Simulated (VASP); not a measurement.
# Zr4InAs3 (P-6m2) in VASP: single point with PBE

Aim: the single point of Zr4InAs3 with PBE.

All numbers are computed with VASP 6.6.1; they aren't measurements. Logs are shortened: lines on timing, memory, paths and dates and some standing lists are left out, and cuts for length are marked.

**1. The cell of the first run**

The structure is hexagonal, space group P-6m2 (No. 187). Conventional cell: a = 3.731 Å, b = 3.731 Å, c = 14.584 Å, α = 90.00°, β = 90.00°, γ = 120.00°. Zr (site symmetry 3m) has 3 As at 2.71 Å and 3 In at 3.10 Å and 7 Zr at 3.36 to 3.73 Å within 3.8 Å. Within 3.8 Å of Zr (site symmetry 3m) lie 6 As at 2.75 to 2.76 Å and 8 Zr at 3.36 to 3.73 Å. Within 4.1 Å of In (site symmetry -6m2) lie 6 Zr at 3.10 Å and 6 In at 3.73 Å. Within 3.8 Å of As (site symmetry -6m2) lie 6 Zr at 2.75 Å and 6 As at 3.73 Å. As (site symmetry 3m) has 6 Zr at 2.71 to 2.76 Å and 6 As at 3.73 Å within 3.8 Å.

**2. Single point, PBE**

INCAR reads:

```
PREC = Accurate
ENCUT = 500
EDIFF = 1E-6
ISMEAR = 0
SIGMA = 0.2
LREAL = False
LASPH = True
NELM = 300
ALGO = All
ISIF = 2
LWAVE = False
LCHARG = False
GGA = PE
NBANDS = 48
GGA_COMPAT = False
ISEARCH = 1
KPAR = 4
```

KPOINTS reads:

```
regular mesh
0
Gamma
  6 6 2
```

POSCAR reads:

```
Zr4InAs3
1.0
    3.7313475939      0.0000000000      0.0000000000
   -1.8656737969      3.2314418066      0.0000000000
    0.0000000000      0.0000000000     14.5840782782
Zr In As
4 1 3
Direct
    0.0000000000      0.0000000000      0.1530998074
    0.0000000000      0.0000000000      0.6168019472
    1.0000000000      0.0000000000      0.3831980528
    0.0000000000      0.0000000000      0.8469001926
    0.6666666667      0.3333333333      0.0000000000
    0.6666666667      0.3333333333      0.5000000000
    0.3333333333      0.6666666667      0.2654241747
    0.3333333333      0.6666666667      0.7345758253
```

Potentials or basis: VASP PAW PBE potentials, release 64 (Zr_sv, In_d, As).

Command:

```sh
$ cat potpaw_PBE.64/Zr_sv/POTCAR potpaw_PBE.64/In_d/POTCAR potpaw_PBE.64/As/POTCAR > POTCAR
$ mpirun -np 4 vasp_std > vasp.out
```

OUTCAR:

```text
PREC = Accurate
   ENCUT = 500
   EDIFF = 1E-6
   ISMEAR = 0
   LREAL = False
   LASPH = True
   NELM = 300
   ISIF = 2
   GGA = PE

 ion  position               nearest neighbor table
   1  0.000  0.000  0.153-   7 2.71   7 2.71   7 2.71   5 3.10   5 3.10   5 3.10   3 3.36
   2  0.000  0.000  0.617-   6 2.75   6 2.75   6 2.75   8 2.76   8 2.76   8 2.76   4 3.36   3 3.41

   3  0.000  0.000  0.383-   6 2.75   6 2.75   6 2.75   7 2.76   7 2.76   7 2.76   1 3.36   2 3.41

   4  0.000  0.000  0.847-   8 2.71   8 2.71   8 2.71   5 3.10   5 3.10   5 3.10   2 3.36
   5  0.667  0.333  0.000-   1 3.10   4 3.10   1 3.10   4 3.10   1 3.10   4 3.10
   6  0.667  0.333  0.500-   2 2.75   3 2.75   2 2.75   3 2.75   2 2.75   3 2.75
   7  0.333  0.667  0.265-   1 2.71   1 2.71   1 2.71   3 2.76   3 2.76   3 2.76
   8  0.333  0.667  0.735-   4 2.71   4 2.71   4 2.71   2 2.76   2 2.76   2 2.76

  LATTYP: Found a hexagonal cell.
 ALAT       =     3.7313475939
 C/A-ratio  =     3.9085284636

  Lattice vectors:

 A1 = (   3.7313475939,   0.0000000000,   0.0000000000)
 A2 = (  -1.8656737969,   3.2314418066,   0.0000000000)
 A3 = (   0.0000000000,   0.0000000000,  14.5840782782)

Analysis of symmetry for initial positions (statically):
=====================================================================
 Subroutine PRICEL returns:
 Original cell was already a primitive cell.

 Routine SETGRP: Setting up the symmetry group for a
 hexagonal supercell.

 Subroutine GETGRP returns: Found 12 space group operations
 (whereof 12 operations were pure point group operations)
 out of a pool of 24 trial point group operations.

The static configuration has the point symmetry D_3h.

Analysis of symmetry for dynamics (positions and initial velocities):
=====================================================================
 Subroutine PRICEL returns:
 Original cell was already a primitive cell.

 Routine SETGRP: Setting up the symmetry group for a
 hexagonal supercell.

 Subroutine GETGRP returns: Found 12 space group operations
 (whereof 12 operations were pure point group operations)
 out of a pool of 24 trial point group operations.

The dynamic configuration has the point symmetry D_3h.

 Subroutine INISYM returns: Found 12 space group operations
 (whereof 12 operations are pure point group operations),
 and found     1 'primitive' translations

----------------------------------------------------------------------------------------

                                     Primitive cell

  volume of cell :     175.8495

  direct lattice vectors                    reciprocal lattice vectors
     3.731347594  0.000000000  0.000000000     0.267999690  0.154729693  0.000000000
    -1.865673797  3.231441807  0.000000000     0.000000000  0.309459387  0.000000000
     0.000000000  0.000000000 14.584078278     0.000000000  0.000000000  0.068567926

  length of vectors
     3.731347594  3.731347594 14.584078278     0.309459387  0.309459387  0.068567926

  position of ions in fractional coordinates (direct lattice)
     0.000000000  0.000000000  0.153099807
     0.000000000  0.000000000  0.616801947
     0.000000000  0.000000000  0.383198053
     0.000000000  0.000000000  0.846900193
     0.666666667  0.333333333  0.000000000
     0.666666667  0.333333333  0.500000000
     0.333333333  0.666666667  0.265424175
     0.333333333  0.666666667  0.734575825

  ion indices of the primitive-cell ions
   primitive index   ion index
                 1           1
                 2           2
                 3           3
                 4           4
                 5           5
                 6           6
                 7           7
                 8           8

----------------------------------------------------------------------------------------

 KPOINTS: regular mesh

Automatic generation of k-mesh.
 Grid dimensions read from file:
 generate k-points for:    6    6    2

 Generating k-lattice:

  Cartesian coordinates                     Fractional coordinates (reciprocal lattice)
     0.044666615  0.025788282  0.000000000     0.166666667  0.000000000  0.000000000
     0.000000000  0.051576564  0.000000000     0.000000000  0.166666667  0.000000000
     0.000000000  0.000000000  0.034283963     0.000000000  0.000000000  0.500000000

  Length of vectors
     0.051576564  0.051576564  0.034283963

  Shift w.r.t. Gamma in fractional coordinates (k-lattice)
     0.000000000  0.000000000  0.000000000

 Subroutine IBZKPT returns following result:
 ===========================================

 Found     14 irreducible k-points:

 Following reciprocal coordinates:
            Coordinates               Weight
  0.000000  0.000000  0.000000      1.000000
  0.166667 -0.000000  0.000000      6.000000
  0.333333 -0.000000  0.000000      6.000000
  0.500000 -0.000000  0.000000      3.000000
  0.166667  0.166667  0.000000      6.000000
  0.333333  0.166667  0.000000     12.000000
  0.333333  0.333333  0.000000      2.000000
  0.000000  0.000000  0.500000      1.000000
  0.166667 -0.000000  0.500000      6.000000
  0.333333 -0.000000  0.500000      6.000000
  0.500000 -0.000000  0.500000      3.000000
  0.166667  0.166667  0.500000      6.000000
  0.333333  0.166667  0.500000     12.000000
  0.333333  0.333333  0.500000      2.000000
   k-points           NKPTS =     14   k-points in BZ     NKDIM =     14   number of bands    NBANDS=     48
   number of dos      NEDOS =    301   number of ions     NIONS =      8
   total plane-waves  NPLWV =  84672
   dimension x,y,z NGX =    28 NGY =   28 NGZ =  108
   dimension x,y,z NGXF=    56 NGYF=   56 NGZF=  216
   ions per type =               4   1   3
   NGX,Y,Z   is equivalent  to a cutoff of  12.48, 12.48, 12.31 a.u.
   NGXF,Y,Z  is equivalent  to a cutoff of  24.95, 24.95, 24.62 a.u.
 SYSTEM =  unknown system
   PREC   = accura    normal or accurate (medium, high low for compatibility)
   ISTART =      0    job   : 0-new  1-cont  2-samecut
   ICHARG =      2    charge: 1-file 2-atom 10-const
   ISPIN  =      1    spin polarized calculation?
   LNONCOLLINEAR =      F non collinear calculations
   LSORBIT =      F    spin-orbit coupling
   LASPH  =      T    aspherical Exc in radial PAW
   ENCUT  =  500.0 eV  36.75 Ry    6.06 a.u.   6.80  6.80 26.59*2*pi/ulx,y,z
   NELM   =    300;   NELMIN=  2; NELMDL= -5     # of ELM steps
   EDIFF  = 0.1E-05   stopping-criterion for ELM
   LREAL  =      F    real-space projection
   EDIFFG = 0.1E-04   stopping-criterion for IOM
   NSW    =      0    number of steps for IOM
   IBRION =     -1    ionic relax: 0-MD 1-quasi-New 2-CG
   NFREE  =      0    steps in history (QN), initial steepest desc. (CG)
   ISIF   =      2    stress and relaxation
   ISYM   =      2    0-nonsym 1-usesym 2-fastsym
   POTIM  = 0.5000    time-step for ionic-motion
   TEBEG  =    0.0;   TEEND  =   0.0 temperature during run
   PSTRESS=    0.0 pullay stress
   NELECT =      76.0000    total number of electrons
   NUPDOWN=      -1.0000    fix difference up-down
   EMIN   =  10.00;   EMAX   =-10.00  energy-range for DOS
   EFERMI =   0.00;   METHOD = LEGACY
   ISMEAR =     0;   SIGMA  =   0.20  broadening in eV -4-tet -1-fermi 0-gaus
   EFERMI_NEDOS =   21; number of points for ismear=-14 and -15
   IALGO  =     58    algorithm
   IMIX   =      4    mixing-type and parameters
     AMIX     =   0.40;   BMIX     =  1.00
     AMIX_MAG =   1.60;   BMIX_MAG =  1.00
  volume/ion in A,a.u.               =      21.98       148.34
  Fermi-wavevector in a.u.,A,eV,Ry     =   1.237748  2.339005 20.844410  1.532021
  Thomas-Fermi vector in A             =   2.372303
   LORBIT       =      0    0 simple, 1 ext, 2 COOP (PROOUT), +10 PAW based schemes
   GGA     = PE    functional components
   LHFCALC =     F    Hartree Fock is set to
   AEXX    =    0.0000 exact exchange contribution
   IVDW    =     0    specifies the selected vdW correction
   LEPSILON=     F    determine dielectric tensor
   LRPA    =     F    only Hartree local field effects (RPA)
 non-spin polarized calculation
 Gauss-broadening in eV      SIGMA  =   0.20
  energy-cutoff  :      500.00
  volume of cell :      175.85
 maximum number of plane-waves:      4494
 NGX is ok and might be reduce to    28

 number of electron      76.0000004 magnetization

 Free energy of the ion-electron system (eV)
  ---------------------------------------------------
  ext. energy  EPLUGINS =         0.00000000
  ---------------------------------------------------
  free energy    TOTEN  =       -57.44911922 eV

  energy without entropy =      -57.33412839  energy(sigma->0) =      -57.39162380

 E-fermi :   7.8892     XC(G=0): -10.7500

 val. band max:        7.7652520481   @ k =   0.5000  -0.0000   0.5000
 cond. band min:       7.8929507392   @ k =   0.5000  -0.0000   0.0000
 fundamental gap:      0.1276986911
 Fermi energy:         7.8892409689

 k-point     1 :       0.0000    0.0000    0.0000
  band No.  band energies     occupation
      1     -41.4469      2.00000
      2     -41.4349      2.00000
      3     -41.3116      2.00000
      4     -41.3112      2.00000
      5     -19.5796      2.00000
      6     -19.4646      2.00000
[... 40 lines left out ...]
     47      10.2934      0.00000
     48      10.3197      0.00000

 k-point     2 :       0.1667   -0.0000    0.0000
  band No.  band energies     occupation
      1     -41.4431      2.00000
      2     -41.4312      2.00000
      3     -41.3080      2.00000
      4     -41.3077      2.00000
      5     -19.5655      2.00000
      6     -19.5182      2.00000
[... 40 lines left out ...]
     47      10.1777      0.00000
     48      10.6486      0.00000

 k-point     3 :       0.3333   -0.0000    0.0000
  band No.  band energies     occupation
      1     -41.4355      2.00000
      2     -41.4238      2.00000
      3     -41.3010      2.00000
      4     -41.3007      2.00000
      5     -19.6238      2.00000
      6     -19.5958      2.00000
[... 40 lines left out ...]
     47      10.1853      0.00000
     48      10.9077      0.00000

 k-point     4 :       0.5000   -0.0000    0.0000
  band No.  band energies     occupation
      1     -41.4317      2.00000
      2     -41.4201      2.00000
      3     -41.2974      2.00000
      4     -41.2972      2.00000
      5     -19.6753      2.00000
      6     -19.6439      2.00000
[... 448 lines left out ...]
     47      10.4043      0.00000
     48      10.9971      0.00000

 k-point    13 :       0.3333    0.1667    0.5000
  band No.  band energies     occupation
      1     -41.4317      2.00000
      2     -41.4201      2.00000
      3     -41.2974      2.00000
      4     -41.2972      2.00000
      5     -19.6481      2.00000
      6     -19.6185      2.00000
[... 40 lines left out ...]
     47      10.8445      0.00000
     48      10.9695      0.00000

 k-point    14 :       0.3333    0.3333    0.5000
  band No.  band energies     occupation
      1     -41.4298      2.00000
      2     -41.4183      2.00000
      3     -41.2956      2.00000
      4     -41.2955      2.00000
      5     -19.6118      2.00000
      6     -19.6090      2.00000
[... 40 lines left out ...]
     47      10.3735      0.00000
     48      10.6083      0.00000

------------------------ aborting loop because EDIFF is reached ----------------------------------------

  FORCE on cell =-STRESS in cart. coord.  units (eV):
  Direction    XX          YY          ZZ          XY          YZ          ZX
  --------------------------------------------------------------------------------------
  -------------------------------------------------------------------------------------
  Total        0.1666152      0.1666152      0.3357805      0.0000000      0.0000000      0.0000000
  in kB        1.5180436      1.5180436      3.0593211      0.0000000      0.0000000      0.0000000
  external PRESSURE =       2.0318028 kB  Pullay stress =       0.0000000 kB

 VOLUME and BASIS-vectors are now :
 -----------------------------------------------------------------------------
  energy-cutoff  :      500.00
  volume of cell :      175.85
      direct lattice vectors                 reciprocal lattice vectors
     3.731347594  0.000000000  0.000000000     0.267999690  0.154729693  0.000000000
    -1.865673797  3.231441807  0.000000000     0.000000000  0.309459387  0.000000000
     0.000000000  0.000000000 14.584078278     0.000000000  0.000000000  0.068567926

 POSITION                                       TOTAL-FORCE (eV/Angst)
 -----------------------------------------------------------------------------------
      0.00000      0.00000      2.23282         0.000000      0.000000      0.010346
      0.00000      0.00000      8.99549         0.000000      0.000000     -0.048427
      0.00000      0.00000      5.58859         0.000000     -0.000000      0.048427
      0.00000      0.00000     12.35126         0.000000     -0.000000     -0.010346
      1.86567      1.07715      0.00000        -0.000000      0.000000      0.000000
      1.86567      1.07715      7.29204         0.000000     -0.000000      0.000000
     -0.00000      2.15429      3.87097         0.000000      0.000000     -0.038334
     -0.00000      2.15429     10.71311         0.000000      0.000000      0.038334
 -----------------------------------------------------------------------------------
    total drift:                               -0.000001      0.000000      0.000000

  FREE ENERGIE OF THE ION-ELECTRON SYSTEM (eV)
  ---------------------------------------------------
  free  energy   TOTEN  =       -57.4491192206 eV

  energy  without entropy=      -57.3341293710  energy(sigma->0) =      -57.39162430
```

It took 2.6 min on 4 MPI ranks of Intel Xeon Platinum 8259CL at 2.50GHz (Skylake/Cascade Lake), shared host; peak memory 0.41 GiB.

Results:

```
Free energy            : -57.4491 eV
Pressure               : 0.2 GPa
Largest force          : 0.048 eV/Å
Band gap on the k mesh : zero (bands 38 and 39 overlap by 0.46 eV)
```

Forces on the atoms (eV/Å):
```
Zr   0.000  0.000  0.010
Zr   0.000  0.000 -0.048
Zr   0.000  0.000  0.048
Zr   0.000  0.000 -0.010
In   0.000  0.000  0.000
As   0.000  0.000  0.000
As   0.000  0.000 -0.038
As   0.000  0.000  0.038
```

Stress tensor (GPa, compression positive):
```
0.15 0.00 0.00
0.00 0.15 0.00
0.00 0.00 0.31
```

Caveat: spin-orbit coupling is left out, which moves the levels of the heavy elements.

The gap in the log of VASP goes by the Fermi energy; the results here count the filled bands.